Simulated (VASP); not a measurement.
Write the native input for VASP 6.6.1 that does the following.

| Quantity | Value |
| --- | --- |
| Task | single point |
| Functional | PBEsol |
| Potentials or basis | VASP PAW PBE potentials, release 64 (Rb_sv, Cl) |
| Cutoff | 500 eV |
| k mesh | 7 × 7 × 7 |
| Occupations | gaussian, width 0.05 eV |
| Spin | non-collinear spin, zero start, spin-orbit coupling |
| Starting moments | [[0.0, 0.0, 0.0], [0.0, 0.0, 0.0]] μB |
| Dipole correction | no |
| Further INCAR settings | ALGO = Normal; EDIFF = 1e-06; NBANDS = 28 |

The structure of RbCl lies in POSCAR:

```
RbCl
1.0
    0.0000000000      3.2297513325      3.2297513325
    3.2297513325      0.0000000000      3.2297513325
    3.2297513325      3.2297513325      0.0000000000
Rb Cl
1 1
Direct
    0.0000000000      0.0000000000      0.0000000000
    0.5000000000      0.5000000000      0.5000000000
```

One way to write it, as run:

INCAR

```
SYSTEM = RbCl
PREC = Accurate ; ENCUT = 500
EDIFF = 1E-6 ; ISMEAR = 0
SIGMA = 0.05 ; LREAL = .FALSE.
LASPH = .TRUE. ; NELM = 200
ALGO = Normal ; ISIF = 2
LWAVE = .FALSE. ; LCHARG = .FALSE.
MAGMOM = 0 0 0 0 0 0 ; LORBIT = 11
LSORBIT = .TRUE. ; GGA_COMPAT = .FALSE.
LORBMOM = .TRUE. ; GGA = PS
NBANDS = 28
```

KPOINTS

```
regular mesh
0
G
  7 7 7
  0 0 0
```

Potentials or basis: VASP PAW PBE potentials, release 64 (Rb_sv, Cl).

The run is started by

```sh
$ cat potpaw_PBE.64/Rb_sv/POTCAR potpaw_PBE.64/Cl/POTCAR > POTCAR
$ mpirun -np 1 vasp_ncl > vasp.out
```

It gave:

```
Pressure                                              : 0.7 GPa
Net moment                                            : 0.00 μB per cell
Valence electrons inside the program's atomic spheres : Rb 7.32; Cl 5.12
```

Caveat: the PAW data sets were made with another functional, which shifts forces and pressure a little.

Wall time 44 s on 1 thread of Intel(R) Xeon(R) 6975P-C (Granite Rapids) (shared host), peak memory 0.39 GiB.
